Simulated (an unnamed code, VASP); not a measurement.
Ta: VASP beside the unnamed code

File INCAR:

```
SYSTEM = Ta
PREC     = Accurate       ! precision mode
ENCUT    = 520            ! plane-wave cutoff, eV
EDIFF    = 1E-6           ! SCF threshold, eV
ISMEAR   = 1              ! smearing method
SIGMA    = 0.1            ! smearing width, eV
LREAL    = .False.        ! projectors in reciprocal space
LASPH    = .True.         ! aspherical terms in the spheres
NELM     = 80             ! most SCF steps
ALGO     = Normal         ! electronic algorithm
ISIF     = 2              ! what is computed and relaxed
LWAVE    = .False.        ! write WAVECAR
LCHARG   = .True.         ! write CHGCAR
LELF     = .True.         ! ELF
LVHAR    = .True.       
NBANDS   = 12             ! bands
```

Contents of KPOINTS:

```
regular mesh
0
Gamma
  14 14 14
  0 0 0
```

Contents of POSCAR:

```
Ta
1.0
   -1.6276710318      1.6276710318      1.6276710318
    1.6276710318     -1.6276710318      1.6276710318
    1.6276710318      1.6276710318     -1.6276710318
Ta
1
Direct
    0.0000000000      0.0000000000      0.0000000000
```

Input for the unnamed code:

```yaml
crystal:
  lattice:
    - [-1.6276710318, 1.6276710318, 1.6276710318]
    - [1.6276710318, -1.6276710318, 1.6276710318]
    - [1.6276710318, 1.6276710318, -1.6276710318]
  atoms:
    - { symbol: Ta, position: [0.0, 0.0, 0.0] }
hamiltonian:
  xc: lda
  pseudopotentials:
    kind: paw
    paw:
      Ta: "pseudopotentials/Ta.paw"
basis:
  ecutwfc: 420
  fft_grid_basis: typed
kpoints:
  mp_grid: { grid: [14, 14, 14], shift: [0, 0, 0] }
magnetization:
  spin_polarized: false
scf:
  occupations: { method: methfessel_paxton, width: 0.1 }
  lower_state_search: "off"
output:
  stress: true
```

Alike in both runs: task single point; functional LDA; k mesh 14 × 14 × 14; occupations methfessel-paxton of order 1, width 0.1 eV; no spin polarisation.

```csv
,VASP,unnamed code
version,VASP 6.6.1,unnamed code
potentials or method,"VASP PAW LDA potentials, release 64 (Ta_pv), cutoff 520 eV","plane waves (420 eV) with PAW, scalar-relativistic"
valence electrons in the cell,11,13
```

|  | VASP | unnamed code | unnamed code less VASP |
| --- | --- | --- | --- |
| pressure (GPa) | 0.9 | 0.1 | -0.89 |

LDA's correlation is that of Perdew and Zunger in VASP and of Perdew and Wang (1992) in the unnamed code. VASP's potentials hold 11 valence electrons a cell and the unnamed code's 13, so a difference there can come from the potentials and not from the codes.

Neither program's run includes spin-orbit coupling.

Run times:

|  | VASP | unnamed code |
| --- | --- | --- |
| wall time | not given | 1.3 s |
| run on | 1 core | 2 threads |
| processor | Intel Xeon 6975P-C | Arm Neoverse V1 |
| launch command | `mpirun -np 1 vasp_std > vasp.out` | `dft run input.yaml --threads 2 --pin off --max-ram 5120MiB --backend cpu --events-out ev --progress --plain --runs-dir out` |

Each run was timed once on a shared host, so it is rough. A run may also have computed things that aren't shown. The unnamed code was a development build.
